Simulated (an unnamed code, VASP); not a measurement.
## Two plane-wave programs on Ta2SN4

```
Ta S N
1.0
     3.28125   -3.57614    0.07380
     3.30272    3.59554    0.09015
    -1.66275    0.00823    5.97027
Ta S N
2 1 4
Direct
  0.26963 0.78332 0.53434
  0.77060 0.27988 0.51694
  0.86100 0.86239 0.85137
  0.00744 0.46631 0.36685
  0.02216 0.04371 0.69200
  0.47730 0.98852 0.35194
  0.59188 0.57588 0.68657
```

Change from the starting cell: cell x1, atoms moved at random (sigma 0.05 Å) and cell strained at random (1.5 %), then relaxed without symmetry.

Alike in both runs: task relaxation of cell and atoms; functional PBE; k mesh 4 × 4 × 2; occupations gaussian, width 0.1 eV; no spin polarisation.

|  | VASP | unnamed code |
| --- | --- | --- |
| version | VASP 6.6.1 | unnamed code |
| potentials or method | VASP PAW PBE potentials, release 64 (Ta_pv, S, N) | scalar-relativistic, plane waves, PAW |
| plane-wave cutoff (eV) | 600 | 420 |
| valence electrons in the cell | 48 | 52 |

```tsv
	VASP	unnamed code	unnamed code less VASP
gap on the k mesh at the Fermi level, each at its own relaxed structure (eV)	1.80	1.85	+0.058
relaxed volume (Å³/atom)	17.94	18.63	+0.683
relaxed length of the cell vector where the two differ most in proportion (Å)	5.641	5.855	+0.2146
```

VASP's potentials hold 48 valence electrons a cell and the unnamed code's 52, so a difference there can come from the potentials and not from the codes.

The k mesh is coarse, so the values compare programs but aren't converged. Spin-orbit coupling is off throughout.

Run times:

|  | VASP | unnamed code |
| --- | --- | --- |
| wall time | not given | 227 s |
| run on | 1 core | 1 thread |
| processor | virtual AMD Turin | Intel Xeon at 2.5 GHz (Skylake/Cascade Lake) |
| launch command | `mpirun -np 1 vasp_std > vasp.out` | `dft run input.yaml --threads 1 --pin off --max-ram 2560MiB --backend cpu --events-out ev --progress --plain --runs-dir out` |

Each run was timed once on a host shared with other jobs, which can slow it. The unnamed code's time covers its whole relaxation, of 13 steps. The unnamed code was a development build. These times show the scale of the cost.
